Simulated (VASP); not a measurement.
Input of a VASP 6.6.1 run:

INCAR

```
SYSTEM = InSe
PREC = Accurate
ENCUT = 520
EDIFF = 1E-7
ISMEAR = 0
SIGMA = 0.04
LREAL = .FALSE.
LASPH = .TRUE.
NELM = 150
ALGO = Normal
ISIF = 2
LWAVE = .FALSE.
LCHARG = .FALSE.
LNONCOLLINEAR = .TRUE.
MAGMOM = 0 0 0 0 0 0 0 0 0 0 0 0
LORBIT = 11
LSORBIT = .TRUE.
GGA_COMPAT = .FALSE.
LORBMOM = .TRUE.
LDIPOL = .TRUE.
IDIPOL = 3
DIPOL = 0.5 0.5 0.362
GGA = PS
NBANDS = 52
```

Contents of KPOINTS:

```
regular mesh
0
G
  12 12 1
  0 0 0
```

POSCAR

```
InSe
1.0
    3.8924619657      0.0000000000      0.0000000000
   -1.9462309829      3.3709709455      0.0000000000
    0.0000000000      0.0000000000     28.7600000000
Se In
2 2
Direct
    0.6666666667      0.3333333333      0.2678302487
    0.6666666667      0.3333333333      0.4563511750
    0.3333333333      0.6666666667      0.3142505151
    0.3333333333      0.6666666667      0.4100597258
```

Potentials or basis: VASP PAW PBE potentials, release 64 (Se, In_d).

Run with:

```console
$ cat potpaw_PBE.64/Se/POTCAR potpaw_PBE.64/In_d/POTCAR > POTCAR
$ mpirun -np 1 vasp_ncl > vasp.out
```

(1) What does it give for the net moment?

(2) Estimate the largest force.

Results:

(1) 0.00 μB per cell.

(2) 0.093 eV/Å.

Caveat: the PAW data sets were made with another functional, which shifts forces and pressure a little.

Run time: the PBEsol single point with spin-orbit coupling behind this (4 atoms in its input) took 32 min on one MPI rank of Intel Xeon 6975P-C (Granite Rapids). The host was shared with other jobs.
